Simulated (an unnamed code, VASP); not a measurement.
**Two plane-wave programs on In2SbAs**

```
CELL_PARAMETERS angstrom
-3.16904 3.16904 6.31523
3.16904 -3.16904 6.31523
3.16904 3.16904 -6.31523
ATOMIC_POSITIONS crystal
As 0.00000 0.00000 0.00000
As 0.25000 0.75000 0.50000
In 0.62500 0.64760 0.52260
In 0.89760 0.37500 0.02260
In 0.12500 0.10240 0.47740
In 0.35240 0.87500 0.97740
Sb 0.50000 0.50000 0.00000
Sb 0.75000 0.25000 0.50000
```

Alike in both runs: task single point; functional PBE; k mesh 6 × 6 × 6; occupations fermi-dirac, width 0.02 eV; no spin polarisation.

```csv
,VASP,unnamed code
version,VASP 6.6.1,unnamed code
potentials or method,"VASP PAW PBE potentials, release 64 (As, In_d, Sb)","plane waves, PAW"
plane-wave cutoff (eV),500,420
valence electrons in the cell,72,112
```

VASP gave:

- pressure (GPa): 1.7
- rms of the force components (eV/Å): 0.005

Question: Estimate the unnamed code's values.

Answer: Pressure (GPa): 1.7; rms of the force components (eV/Å): 0.002.

The functional is the same, so the differences come from potentials, cutoffs and numerics. VASP's potentials hold 72 valence electrons a cell and the unnamed code's 112, so a difference there can come from the potentials and not from the codes.

Spin-orbit coupling is off throughout.

Run times:

|  | VASP | unnamed code |
| --- | --- | --- |
| wall time | not given | 33 s |
| run on | 1 core | 4 threads |
| processor | virtual AMD Turin | Arm Neoverse V2 |
| launch command | `mpirun -np 1 vasp_std > vasp.out` | `dft run input.yaml --threads 4 --pin off --max-ram 6451MiB --backend cpu --events-out ev --progress --plain --runs-dir out` |

Each run was timed once on a host shared with other jobs, which can slow it. A run may also have computed things that aren't shown. The unnamed code was a development build. These times show the scale of the cost.
